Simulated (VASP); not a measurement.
# H2C18O in VASP: single point with LDA

Aim: the single point of H2C18O with LDA.

Everything below comes from runs of VASP 6.6.1. Logs are shortened: lines on timing, memory, paths and dates and some standing lists are left out, and cuts for length are marked.

**1. The cell of the first run**

The cell holds a slab with vacuum, 21 atoms: a = 7.398 Å, b = 7.398 Å, c = 13.000 Å, α = 90.00°, β = 90.00°, γ = 120.00°.

**2. Single point, LDA**

INCAR reads:

```
  PREC = Accurate
  ENCUT = 1000
  EDIFF = 1E-6
  ISMEAR = 0
  SIGMA = 0.05
  LREAL = Auto
  LASPH = True
  NELM = 120
  ALGO = Normal
  ISIF = 2
  LWAVE = False
  LCHARG = False
  NBANDS = 56
  GGA_COMPAT = False
  NELMDL = -8
```

KPOINTS reads:

```
Automatic mesh
0
Gamma
  2 2 1
```

POSCAR reads:

```
H2C18O
1.0
    7.3980000000      0.0000000000      0.0000000000
   -3.6990000000      6.4068560000      0.0000000000
    0.0000000000      0.0000000000     13.0000000000
C O H
18 1 2
Direct
   -0.0030468089      0.0057533680      0.0539104615
    0.2219213530      0.1182041550      0.0540340769
   -0.0016156333      0.3414721667      0.0540813077
    0.2202816778      0.4524052047      0.0540880000
   -0.0006604754      0.6731994601      0.0538086923
    0.2193499305      0.7832692041      0.0539779231
    0.3317681652      0.0080248409      0.0540396923
    0.5536071040      0.1190449731      0.0540666154
    0.3327336637      0.3400891170      0.0540736154
    0.5527162871      0.4500054317      0.0539726154
    0.3302995261      0.6724035939      0.0540707692
    0.5549899311      0.7847003273      0.0539271538
    0.6658757704      0.0066144767      0.0540060769
    0.8858733221      0.1167758414      0.0540371538
    0.6635788383      0.3390581902      0.0540193846
    0.8882709719      0.4513756826      0.0539834615
    0.6648903391      0.6746057661      0.0537480000
    0.8867623007      0.7853853747      0.0535165385
    0.8528536381      0.8510200635      0.2867840000
    0.9167265639      0.9158954095      0.2213022308
    0.9204858031      0.9612457343      0.3374760000
```

Potentials or basis: VASP PAW LDA potentials, release 64 (C_h, O_h, H_h).

Run with:

```
cat potpaw_LDA.64/C_h/POTCAR potpaw_LDA.64/O_h/POTCAR potpaw_LDA.64/H_h/POTCAR > POTCAR
mpirun -np 1 vasp_std > vasp.out
```

OUTCAR:

```text
PREC = Accurate
   ENCUT = 1000
   EDIFF = 1E-6
   ISMEAR = 0
   LREAL = Auto
   LASPH = True
   NELM = 120
   ISIF = 2
   NELMDL = -8

 ion  position               nearest neighbor table
   1  0.997  0.006  0.054-  18 1.41  14 1.42   2 1.44
   2  0.222  0.118  0.054-   7 1.41   9 1.42   1 1.44
   3  0.998  0.341  0.054-  16 1.41   4 1.42  14 1.44
   4  0.220  0.452  0.054-  11 1.41   3 1.42   9 1.44
   5  0.999  0.673  0.054-   6 1.41  16 1.42  18 1.44
   6  0.219  0.783  0.054-   5 1.41  11 1.42   7 1.44
[... 10 lines left out ...]
  17  0.665  0.675  0.054-  12 1.41  18 1.42  10 1.44
  18  0.887  0.785  0.054-   1 1.41  17 1.42   5 1.44
  19  0.853  0.851  0.287-  21 0.97  20 0.98
  20  0.917  0.916  0.221-  19 0.98
  21  0.920  0.961  0.337-  19 0.97

  LATTYP: Found a hexagonal cell.
 ALAT       =     7.3980000000
 C/A-ratio  =     1.7572316842

  Lattice vectors:

 A1 = (   7.3980000000,   0.0000000000,   0.0000000000)
 A2 = (  -3.6990000000,   6.4068560000,   0.0000000000)
 A3 = (   0.0000000000,   0.0000000000,  13.0000000000)

Analysis of symmetry for initial positions (statically):
=====================================================================
 Subroutine PRICEL returns:
 Original cell was already a primitive cell.

 Routine SETGRP: Setting up the symmetry group for a
 hexagonal supercell.

 Subroutine GETGRP returns: Found  1 space group operations
 (whereof  1 operations were pure point group operations)
 out of a pool of 24 trial point group operations.

The static configuration has the point symmetry C_1 .

Analysis of symmetry for dynamics (positions and initial velocities):
=====================================================================
 Subroutine PRICEL returns:
 Original cell was already a primitive cell.

 Routine SETGRP: Setting up the symmetry group for a
 hexagonal supercell.

 Subroutine GETGRP returns: Found  1 space group operations
 (whereof  1 operations were pure point group operations)
 out of a pool of 24 trial point group operations.

The dynamic configuration has the point symmetry C_1 .

 Subroutine INISYM returns: Found  1 space group operations
 (whereof  1 operations are pure point group operations),
 and found     1 'primitive' translations

----------------------------------------------------------------------------------------

                                     Primitive cell

  volume of cell :     616.1730

  direct lattice vectors                    reciprocal lattice vectors
     7.398000000  0.000000000  0.000000000     0.135171668  0.078041398  0.000000000
    -3.699000000  6.406856000  0.000000000     0.000000000  0.156082796  0.000000000
     0.000000000  0.000000000 13.000000000     0.000000000  0.000000000  0.076923077

  length of vectors
     7.398000000  7.398000054 13.000000000     0.156082797  0.156082796  0.076923077

  position of ions in fractional coordinates (direct lattice)
     0.996953191  0.005753368  0.053910462
     0.221921353  0.118204155  0.054034077
     0.998384367  0.341472167  0.054081308
     0.220281678  0.452405205  0.054088000
     0.999339525  0.673199460  0.053808692
     0.219349931  0.783269204  0.053977923
[... 13 lines left out ...]
     0.916726564  0.915895410  0.221302231
     0.920485803  0.961245734  0.337476000

  ion indices of the primitive-cell ions
   primitive index   ion index
                 1           1
                 2           2
                 3           3
                 4           4
                 5           5
                 6           6
[... 13 lines left out ...]
                20          20
                21          21

----------------------------------------------------------------------------------------

 KPOINTS: Automatic mesh

Automatic generation of k-mesh.
 Grid dimensions read from file:
 generate k-points for:    2    2    1

 Generating k-lattice:

  Cartesian coordinates                     Fractional coordinates (reciprocal lattice)
     0.067585834  0.039020699  0.000000000     0.500000000 -0.000000000  0.000000000
     0.000000000  0.078041398  0.000000000     0.000000000  0.500000000  0.000000000
     0.000000000  0.000000000  0.076923077     0.000000000  0.000000000  1.000000000

  Length of vectors
     0.078041399  0.078041398  0.076923077

  Shift w.r.t. Gamma in fractional coordinates (k-lattice)
     0.000000000  0.000000000  0.000000000

 Subroutine IBZKPT returns following result:
 ===========================================

 Found      4 irreducible k-points:

 Following reciprocal coordinates:
            Coordinates               Weight
  0.000000  0.000000  0.000000      1.000000
  0.500000  0.000000  0.000000      1.000000
  0.000000  0.500000  0.000000      1.000000
  0.500000  0.500000  0.000000      1.000000
   k-points           NKPTS =      4   k-points in BZ     NKDIM =      4   number of bands    NBANDS=     56
   number of dos      NEDOS =    301   number of ions     NIONS =     21
   total plane-waves  NPLWV = 896000
   dimension x,y,z NGX =    80 NGY =   80 NGZ =  140
   dimension x,y,z NGXF=   160 NGYF=  160 NGZF=  280
   ions per type =              18   1   2
   NGX,Y,Z   is equivalent  to a cutoff of  17.98, 17.98, 17.90 a.u.
   NGXF,Y,Z  is equivalent  to a cutoff of  35.95, 35.95, 35.81 a.u.
 SYSTEM =  unknown system
   PREC   = accura    normal or accurate (medium, high low for compatibility)
   ISTART =      0    job   : 0-new  1-cont  2-samecut
   ICHARG =      2    charge: 1-file 2-atom 10-const
   ISPIN  =      1    spin polarized calculation?
   LNONCOLLINEAR =      F non collinear calculations
   LSORBIT =      F    spin-orbit coupling
   LASPH  =      T    aspherical Exc in radial PAW
   ENCUT  = 1000.0 eV  73.50 Ry    8.57 a.u.  19.08 19.08 33.52*2*pi/ulx,y,z
   NELM   =    120;   NELMIN=  2; NELMDL= -8     # of ELM steps
   EDIFF  = 0.1E-05   stopping-criterion for ELM
   LREAL  =      T    real-space projection
   EDIFFG = 0.1E-04   stopping-criterion for IOM
   NSW    =      0    number of steps for IOM
   IBRION =     -1    ionic relax: 0-MD 1-quasi-New 2-CG
   NFREE  =      0    steps in history (QN), initial steepest desc. (CG)
   ISIF   =      2    stress and relaxation
   ISYM   =      2    0-nonsym 1-usesym 2-fastsym
   POTIM  = 0.5000    time-step for ionic-motion
   TEBEG  =    0.0;   TEEND  =   0.0 temperature during run
   PSTRESS=    0.0 pullay stress
   NELECT =      80.0000    total number of electrons
   NUPDOWN=      -1.0000    fix difference up-down
   EMIN   =  10.00;   EMAX   =-10.00  energy-range for DOS
   EFERMI =   0.00;   METHOD = LEGACY
   ISMEAR =     0;   SIGMA  =   0.05  broadening in eV -4-tet -1-fermi 0-gaus
   EFERMI_NEDOS =   21; number of points for ismear=-14 and -15
   IALGO  =     38    algorithm
   IMIX   =      4    mixing-type and parameters
     AMIX     =   0.40;   BMIX     =  1.00
     AMIX_MAG =   1.60;   BMIX_MAG =  1.00
  volume/ion in A,a.u.               =      29.34       198.01
  Fermi-wavevector in a.u.,A,eV,Ry     =   0.828967  1.566521  9.349739  0.687186
  Thomas-Fermi vector in A             =   1.941434
   LORBIT       =      0    0 simple, 1 ext, 2 COOP (PROOUT), +10 PAW based schemes
   GGA     = CA    functional components
   LHFCALC =     F    Hartree Fock is set to
   AEXX    =    0.0000 exact exchange contribution
   IVDW    =     0    specifies the selected vdW correction
   LEPSILON=     F    determine dielectric tensor
   LRPA    =     F    only Hartree local field effects (RPA)
 non-spin polarized calculation
 Gauss-broadening in eV      SIGMA  =   0.05
  energy-cutoff  :     1000.00
  volume of cell :      616.17
 maximum number of plane-waves:     44250
 NGX is ok and might be reduce to    80

 number of electron      79.9999999 magnetization

 Free energy of the ion-electron system (eV)
  ---------------------------------------------------
  ext. energy  EPLUGINS =         0.00000000
  ---------------------------------------------------
  free energy    TOTEN  =      -196.30093382 eV

  energy without entropy =     -196.30058879  energy(sigma->0) =     -196.30076131

 E-fermi :  -1.9824     XC(G=0):  -3.8562

 val. band max:       -2.0795718286   @ k =   0.0000   0.0000   0.0000
 cond. band min:      -1.8846011991   @ k =   0.0000   0.0000   0.0000
 fundamental gap:      0.1949706295
 Fermi energy:        -1.9824272921

 k-point     1 :       0.0000    0.0000    0.0000
  band No.  band energies     occupation
      1     -22.1644      2.00000
      2     -21.2735      2.00000
      3     -18.8069      2.00000
      4     -18.7769      2.00000
      5     -18.7077      2.00000
      6     -18.6849      2.00000
[... 44 lines left out ...]
     51       3.1531      0.00000
     52       4.2641      0.00000

 k-point     2 :       0.5000    0.0000    0.0000
  band No.  band energies     occupation
      1     -22.1634      2.00000
      2     -20.6388      2.00000
      3     -20.6134      2.00000
      4     -19.3905      2.00000
      5     -19.2944      2.00000
      6     -16.9180      2.00000
[... 44 lines left out ...]
     51       3.9729      0.00000
     52       4.1488      0.00000

 k-point     3 :       0.0000    0.5000    0.0000
  band No.  band energies     occupation
      1     -22.1634      2.00000
      2     -20.6384      2.00000
      3     -20.6139      2.00000
      4     -19.3839      2.00000
      5     -19.3015      2.00000
      6     -16.9054      2.00000
[... 44 lines left out ...]
     51       3.9731      0.00000
     52       4.1344      0.00000

 k-point     4 :       0.5000    0.5000    0.0000
  band No.  band energies     occupation
      1     -22.1634      2.00000
      2     -20.6368      2.00000
      3     -20.6154      2.00000
      4     -19.3895      2.00000
      5     -19.2955      2.00000
      6     -16.9161      2.00000
[... 44 lines left out ...]
     51       4.0144      0.00000
     52       4.1393      0.00000
 [bands above 52 left out]

------------------------ aborting loop because EDIFF is reached ----------------------------------------

  FORCE on cell =-STRESS in cart. coord.  units (eV):
  Direction    XX          YY          ZZ          XY          YZ          ZX
  --------------------------------------------------------------------------------------
  -------------------------------------------------------------------------------------
  Total       -9.2802385     -9.2423310     -0.0214633     -0.0103256      0.0120340     -0.0378470
  in kB      -24.1305421    -24.0319746     -0.0558089     -0.0268487      0.0312909     -0.0984099
  external PRESSURE =     -16.0727752 kB  Pullay stress =       0.0000000 kB

 VOLUME and BASIS-vectors are now :
 -----------------------------------------------------------------------------
  energy-cutoff  :     1000.00
  volume of cell :      616.17
      direct lattice vectors                 reciprocal lattice vectors
     7.398000000  0.000000000  0.000000000     0.135171668  0.078041398  0.000000000
    -3.699000000  6.406856000  0.000000000     0.000000000  0.156082796  0.000000000
     0.000000000  0.000000000 13.000000000     0.000000000  0.000000000  0.076923077

 POSITION                                       TOTAL-FORCE (eV/Angst)
 -----------------------------------------------------------------------------------
      7.35418      0.03686      0.70084         0.004252      0.002903      0.001246
      1.20454      0.75732      0.70244        -0.002269     -0.000653      0.000193
      6.12294      2.18776      0.70306         0.005830     -0.000534     -0.000120
     -0.04380      2.89850      0.70314        -0.001712     -0.003796      0.000285
      4.90295      4.31309      0.69951        -0.003750     -0.000023      0.000346
     -1.27456      5.01829      0.70171         0.002454      0.001733     -0.000007
[... 13 lines left out ...]
      3.39405      5.86801      2.87693         0.014007      0.024608     -0.067757
      3.25411      6.15856      4.38719         0.001490      0.048679      0.054162
 -----------------------------------------------------------------------------------
    total drift:                                0.003174     -0.001620     -0.001793

  FREE ENERGIE OF THE ION-ELECTRON SYSTEM (eV)
  ---------------------------------------------------
  free  energy   TOTEN  =      -196.3009338242 eV

  energy  without entropy=     -196.3005887904  energy(sigma->0) =     -196.30076131
```

Run time: 30 min. Hardware: 1 thread of AMD EPYC 7R13 (Zen 3), shared host; peak memory 1.1 GiB.

Results:

```yaml
Free_energy: -196.3009 eV
Largest_force: 0.078 eV/Å
Band_gap_on_the_k_mesh: 0.20 eV
```

Forces on the atoms (eV/Å):
```
C    0.004  0.003  0.001
C   -0.002 -0.001  0.000
C    0.006 -0.001  0.000
C   -0.002 -0.004  0.000
C   -0.004  0.000  0.000
C    0.002  0.002  0.000
C    0.002 -0.002  0.000
C    0.000 -0.004  0.000
C   -0.002 -0.003  0.000
C    0.006  0.001  0.000
C    0.001  0.004  0.000
C   -0.006  0.003  0.000
C   -0.005 -0.003  0.000
C    0.005  0.004  0.000
C   -0.002  0.005  0.000
C   -0.003  0.004  0.000
C    0.005 -0.005  0.000
C    0.004 -0.004  0.000
O   -0.025 -0.074  0.010
H    0.014  0.025 -0.068
H    0.001  0.049  0.054
```

Caveat: the k points lie up to 0.49 Å⁻¹ apart; there is no dipole correction, which matters where the two faces differ.
